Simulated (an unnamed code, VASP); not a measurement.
# YZr in VASP and in the unnamed code

File INCAR:

```
  PREC = Accurate
  ENCUT = 400
  EDIFF = 1E-6
  ISMEAR = -1
  SIGMA = 0.0816
  LREAL = F
  LASPH = T
  NELM = 120
  ALGO = Normal
  ISIF = 2
  LWAVE = F
  LCHARG = F
  GGA = PS
  NBANDS = 18
  GGA_COMPAT = F
```

KPOINTS

```
regular mesh
0
Gamma
  8 8 5
```

Contents of POSCAR:

```
YZr
1.0
    3.6077462290      0.0000000000      0.0000000000
   -1.8038731145      3.1243998848      0.0000000000
    0.0000000000      0.0000000000      5.8445488911
Zr Y
1 1
Direct
    0.3333333330      0.6666666670      0.2500000000
    0.6666666670      0.3333333330      0.7500000000
```

Input for the unnamed code:

```yaml
crystal:
  lattice:
    - [3.607746229, 0.0, 0.0]
    - [-1.8038731145, 3.1243998848, 0.0]
    - [0.0, 0.0, 5.8445488911]
  atoms:
    - { symbol: Zr, position: [0.333333333, 0.666666667, 0.25] }
    - { symbol: "Y", position: [0.666666667, 0.333333333, 0.75] }
kpoints:
  mp_grid: { grid: [8, 8, 5] }
scf:
  occupations: { method: fermi_dirac, width: 0.0816 }
hamiltonian:
  xc: pbesol
  pseudopotentials: { kind: all_electron, lapw: { basis_error: 0.001 } }
output:
  forces: true
  stress: true
  eigenvalues: true
```

Alike in both runs: task single point; functional PBEsol; k mesh 8 × 8 × 5; occupations fermi-dirac, width 0.0816 eV; no spin polarisation.

|  | VASP | unnamed code |
| --- | --- | --- |
| version | VASP 6.6.1 | unnamed code |
| potentials or method | VASP PAW PBE potentials, release 64 (Zr_sv, Y_sv), cutoff 400 eV | all-electron LAPW, scalar-relativistic |

|  | VASP | unnamed code | unnamed code less VASP |
| --- | --- | --- | --- |
| pressure (GPa) | -10.5 | -10.4 | +0.11 |
| traceless stress, the component that is largest in VASP (GPa) | -1.19 | -1.20 | -0.005 |

VASP's potentials were made for PBE, not for PBEsol. The unnamed code ran all-electron here, and VASP with PAW potentials.

Time and hardware:

- unnamed code: 13 s of wall time on 1 thread of an Arm Neoverse V1, started by `dft run input.yaml --threads 1 --pin off --max-ram 2560MiB --backend cpu --events-out ev --progress --plain --runs-dir out`.

Each time is that of a single run on a host shared with other jobs, which can slow it. A time includes anything else that the run computed. The unnamed code was a development build. These times show the scale of the cost.
